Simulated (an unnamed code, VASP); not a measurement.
**SiW6: VASP beside the unnamed code**

The input INCAR:

```
  ALGO = Normal
  DIPOL = 0.5 0.5 0.318
  EDIFF = 1E-6
  ENCUT = 520
  GGA = PE
  IDIPOL = 3
  ISIF = 2
  ISMEAR = 0
  IVDW = 12
  LASPH = True
  LCHARG = True
  LDIPOL = True
  LELF = True
  LREAL = False
  LVACPOTAV = True
  LVHAR = True
  LWAVE = False
  NBANDS = 53
  NELM = 100
  PREC = Accurate
  SIGMA = 0.1
```

The input KPOINTS:

```
k-points
0
Gamma
  6 6 1
```

POSCAR

```
SiW6
1.0
    4.4682526324      0.0000000000      0.0000000000
   -2.2341263162      3.8696202902      0.0000000000
    0.0000000000      0.0000000000     21.7259061349
W Si
6 1
Direct
    0.6666666667      0.3333333333      0.1841119986
    0.3333333333      0.6666666667      0.2260931360
    0.0000000000      0.0000000000      0.2680742733
    0.6666666667      0.3333333333      0.3070897866
    0.3333333333      0.6666666667      0.3466976876
    0.0000000000      0.0000000000      0.3832248047
    0.6666666667      0.3333333333      0.5121032037
```

Input for the unnamed code:

```yaml
crystal:
  lattice:
    - [4.4682526324, 0.0, 0.0]
    - [-2.2341263162, 3.8696202902, 0.0]
    - [0.0, 0.0, 21.7259061349]
  atoms:
    - { symbol: W, position: [0.6666666667, 0.3333333333, 0.1841119986] }
    - { symbol: W, position: [0.3333333333, 0.6666666667, 0.226093136] }
    - { symbol: W, position: [0.0, 0.0, 0.2680742733] }
    - { symbol: W, position: [0.6666666667, 0.3333333333, 0.3070897866] }
    - { symbol: W, position: [0.3333333333, 0.6666666667, 0.3466976876] }
    - { symbol: W, position: [0.0, 0.0, 0.3832248047] }
    - { symbol: Si, position: [0.6666666667, 0.3333333333, 0.5121032037] }
basis:
  ecutwfc: 420
kpoints:
  mp_grid: { grid: [6, 6, 1] }
hamiltonian:
  xc: pbe
  pseudopotentials: { kind: paw, paw: { folder: soft_1 } }
  dispersion: d3bj
scf:
  occupations: { method: gaussian, width: 0.1 }
output:
  forces: true
  eigenvalues: true
  write_density: true
  write_potential: true
  elf: true
  volumetric_format: npy
efield:
  axis: 3
  dipole_correction: true
  ramp_width: 0.04
```

Alike in both runs: task single point; functional PBE; dispersion D3(BJ); k mesh 6 × 6 × 1; occupations gaussian, width 0.1 eV; no spin polarisation.

```csv
,VASP,unnamed code
version,VASP 6.6.1,unnamed code
potentials or method,"VASP PAW PBE potentials, release 64 (W_sv, Si)","scalar-relativistic, plane waves, PAW"
plane-wave cutoff (eV),520,420
valence electrons in the cell,88,88
```

```tsv
	VASP	unnamed code	unnamed code less VASP
gap on the k mesh at the Fermi level (eV)	0.07	0.07	-0.001
least direct gap on the mesh (eV)	0.16	0.16	0.000
rms of the force components (eV/Å)	0.767	0.758	-0.0092
```

Atom by atom the forces differ by 0.021 eV/Å (rms over components). The unnamed code's warnings: dispersion switch in reach, vacuum below fermi, xc potential rough in thin density.

Spin-orbit coupling is off throughout.

How long it took:

|  | VASP | unnamed code |
| --- | --- | --- |
| wall time | not given | 60 s |
| run on | 1 core | 1 thread |
| processor | Intel Xeon 8259CL | Arm Neoverse N1 |
| launch command | `mpirun -np 1 vasp_std > vasp.out` | `dft run input.yaml --threads 1 --pin off --max-ram 3072MiB --backend cpu --events-out ev --progress --plain --runs-dir out` |

Each run was timed once on a shared host, so it is rough. A time includes anything else that the run computed. The unnamed code was a development build.
